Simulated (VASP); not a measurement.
**WSe2: single point with PBE0**

System: WSe2, a sheet with vacuum.

```
Se W
1.0
     3.24991    0.00000    0.00000
    -1.62496    2.81451    0.00000
     0.00000    0.00000   19.35598
Se W
2 1
Direct
  0.66667 0.33333 0.41331
  0.66667 0.33333 0.58669
  0.33333 0.66667 0.50000
```

* Program: VASP 6.6.1
* Task: single point
* Functional: PBE0
* Potentials or basis: VASP PAW PBE potentials, release 64 (Se, W_sv)
* Cutoff: 400 eV
* k mesh: 6 × 6 × 1
* Occupations: gaussian, width 0.03 eV
* Spin: no spin polarisation
* Dipole correction: yes
* Grid for exact exchange (PRECFOCK): Normal
* Further INCAR settings: ALGO = Normal; EDIFF = 1e-06; NBANDS = 20
* Share of exact exchange: 0.25

```yaml
Largest_force: 0.083 eV/Å
Band_gap_on_the_k_mesh: 2.90 eV (least direct gap 2.96 eV)
```

Forces on the atoms (eV/Å):
```
Se   0.000  0.000  0.083
Se   0.000  0.000 -0.083
W    0.000  0.000  0.000
```

Levels at points of the mesh, in eV from the valence-band top:
| k point | band 11 | band 12 | band 13 | band 14 | band 15 | band 16 |
| --- | --- | --- | --- | --- | --- | --- |
| (0.00, 0.00, 0.00) | -1.31 | -1.31 | -0.56 | 4.50 | 4.50 | 4.68 |
| (0.50, 0.00, 0.00) | -2.65 | -1.28 | -1.03 | 3.97 | 4.30 | 5.28 |

Run time: 15 min on 1 thread of Oxide Virtual Turin-like Processor, on a shared host, peak memory 0.24 GiB.

Caveat: the PAW data sets were made with another functional, which shifts forces and pressure a little; spin-orbit coupling is left out, which moves the levels of the heavy elements.
